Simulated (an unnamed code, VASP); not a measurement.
Ge2BiO2 in VASP and in the unnamed code

INCAR

```
SYSTEM = Ge2BiO2
PREC = Accurate
ENCUT = 520
EDIFF = 1E-6
ISMEAR = 0
SIGMA = 0.1
LREAL = .False.
LASPH = .True.
NELM = 60
ALGO = Normal
ISIF = 2
LWAVE = .False.
LCHARG = .False.
GGA = PE
NBANDS = 36
```

KPOINTS

```
Automatic mesh
0
Gamma
  6 6 4
  0 0 0
```

POSCAR

```
Ge2BiO2
1.0
    4.3447533900      0.0000000000      0.0000000000
   -2.1723766900      3.7626668100      0.0000000000
    0.0000000000      0.0000000000      5.3170910400
Ge Bi O
2 1 2
Direct
    0.3333333300      0.6666666700      0.7264851800
    0.6666666700      0.3333333300      0.7264851800
    0.0000000000      0.0000000000      0.3368809400
    0.3333333300      0.6666666700      0.9774233800
    0.6666666700      0.3333333300      0.9774233800
```

Input for the unnamed code:

```yaml
crystal:
  lattice:
    - [4.34475339, 0.0, 0.0]
    - [-2.17237669, 3.76266681, 0.0]
    - [0.0, 0.0, 5.31709104]
  atoms:
    - { symbol: Ge, position: [0.33333333, 0.66666667, 0.72648518] }
    - { symbol: Ge, position: [0.66666667, 0.33333333, 0.72648518] }
    - { symbol: Bi, position: [0.0, 0.0, 0.33688094] }
    - { symbol: O, position: [0.33333333, 0.66666667, 0.97742338] }
    - { symbol: O, position: [0.66666667, 0.33333333, 0.97742338] }
basis:
  ecutwfc: 420
kpoints:
  mp_grid: { grid: [6, 6, 4] }
hamiltonian:
  xc: pbe
scf:
  occupations: { method: gaussian, width: 0.1 }
  lower_state_search: "off"
output:
  forces: true
  stress: true
  eigenvalues: true
```

Alike in both runs: task single point; functional PBE; k mesh 6 × 6 × 4; occupations gaussian, width 0.1 eV; no spin polarisation.

|  | VASP | unnamed code |
| --- | --- | --- |
| version | VASP 6.6.1 | unnamed code |
| potentials or method | VASP PAW PBE potentials, release 64 (Ge_d, Bi_d, O) | scalar-relativistic, plane waves, PAW |
| plane-wave cutoff (eV) | 520 | 420 |
| valence electrons in the cell | 55 | 55 |

VASP gave:

```
gap on the k mesh at the Fermi level (eV) : none
rms of the force components (eV/Å)        : 16.268
```

Estimate the unnamed code's values.

gap on the k mesh at the Fermi level (eV): none; rms of the force components (eV/Å): 18.798.

Atom by atom the forces differ by 2.530 eV/Å (rms over components). A gap of «none» marks a metal or a gap that the smearing closes. The functional is the same, so the differences come from potentials, cutoffs and numerics.

Neither program's run includes spin-orbit coupling.

How long it took:

|  | VASP | unnamed code |
| --- | --- | --- |
| wall time | not given | 9.3 s |
| run on | 1 core | 1 thread |
| processor | Intel Xeon 8259CL | Intel Xeon at 2.5 GHz (Skylake/Cascade Lake) |
| launch command | `mpirun -np 1 vasp_std > vasp.out` | `dft run input.yaml --threads 1 --pin off --max-ram 2560MiB --backend cpu --events-out ev --progress --plain --runs-dir out` |

Each time is that of a single run on a shared host, so it is rough. A time includes anything else that the run computed. The unnamed code was a development build. These times show the scale of the cost.
